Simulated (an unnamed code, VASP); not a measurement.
## Two plane-wave programs on Sc3BN2

INCAR

```
SYSTEM = Sc3BN2
  PREC = Accurate
  ENCUT = 600
  EDIFF = 1E-6
  ISMEAR = 0
  SIGMA = 0.1
  LREAL = .FALSE.
  LASPH = .TRUE.
  NELM = 80
  ALGO = Normal
  ISIF = 3
  LWAVE = .FALSE.
  LCHARG = .FALSE.
  GGA = PE
  IBRION = 2
  NSW = 90
  EDIFFG = -0.04
```

Contents of KPOINTS:

```
regular mesh
0
G
  6 6 4
  0 0 0
```

POSCAR

```
Sc3BN2
1.0
    4.9330530500      0.0000000000      0.0000000000
   -2.4665265300      4.2721492600      0.0000000000
    0.0000000000      0.0000000000      4.1279423100
Sc B N
3 1 2
Direct
    0.5000000000      0.0000000000      0.0000000000
    0.0000000000      0.5000000000      0.0000000000
    0.5000000000      0.5000000000      0.0000000000
    0.0000000000      0.0000000000      0.0000000000
    0.0000000000      0.0000000000      0.3390704000
    0.0000000000      0.0000000000      0.6609296000
```

Input for the unnamed code:

```yaml
crystal:
  lattice:
    - [4.93305305, 0.0, 0.0]
    - [-2.46652653, 4.27214926, 0.0]
    - [0.0, 0.0, 4.12794231]
  atoms:
    - { symbol: Sc, position: [0.5, 0.0, 0.0] }
    - { symbol: Sc, position: [0.0, 0.5, 0.0] }
    - { symbol: Sc, position: [0.5, 0.5, 0.0] }
    - { symbol: B, position: [0.0, 0.0, 0.0] }
    - { symbol: "N", position: [0.0, 0.0, 0.3390704] }
    - { symbol: "N", position: [0.0, 0.0, 0.6609296] }
basis:
  ecutwfc: 420
kpoints:
  mp_grid: { grid: [6, 6, 4] }
hamiltonian:
  xc: pbe
scf:
  occupations: { method: gaussian, width: 0.1 }
  lower_state_search: "off"
output:
  forces: true
  stress: true
  eigenvalues: true
relax:
  adjacent_minimum: "off"
  f_tol: 0.04
  max_steps: 70
  cell: { stress_tol: 0.4 }
```

Alike in both runs: task relaxation of cell and atoms; functional PBE; k mesh 6 × 6 × 4; occupations gaussian, width 0.1 eV; no spin polarisation.

|  | VASP | unnamed code |
| --- | --- | --- |
| version | VASP 6.6.1 | unnamed code |
| potentials or method | VASP PAW PBE potentials, release 64 (Sc_sv, B, N), cutoff 600 eV | scalar-relativistic, plane waves, PAW |
| valence electrons in the cell | 46 | 46 |

```csv
,VASP,unnamed code,unnamed code less VASP
"gap on the k mesh at the Fermi level, each at its own relaxed structure (eV)",none,none,-
relaxed volume (Å³/atom),19.19,19.31,+0.124
relaxed length of the cell vector where the two differ most in proportion (Å),5.848,5.865,+0.0170
```

A gap of «none» marks a metal or a gap that the smearing closes.

The k mesh is coarse, so the values compare programs but aren't converged. Noted on VASP's run: the volume moved by over 15 %.

Cost of the runs:

|  | unnamed code | VASP |
| --- | --- | --- |
| wall time | 99 s | not given |
| run on | 1 thread | 1 core |
| processor | AMD EPYC (Zen 3) | AMD EPYC 7R13 (Zen 3) |
| launch command | `dft run input.yaml --threads 1 --pin off --max-ram 2560MiB --backend cpu --events-out ev --progress --plain --runs-dir out` | `mpirun -np 1 vasp_std > vasp.out` |

Each run was timed once on a shared host, so it is rough. The unnamed code's time covers its whole relaxation, of 11 steps. The unnamed code was a development build. These times show the scale of the cost.
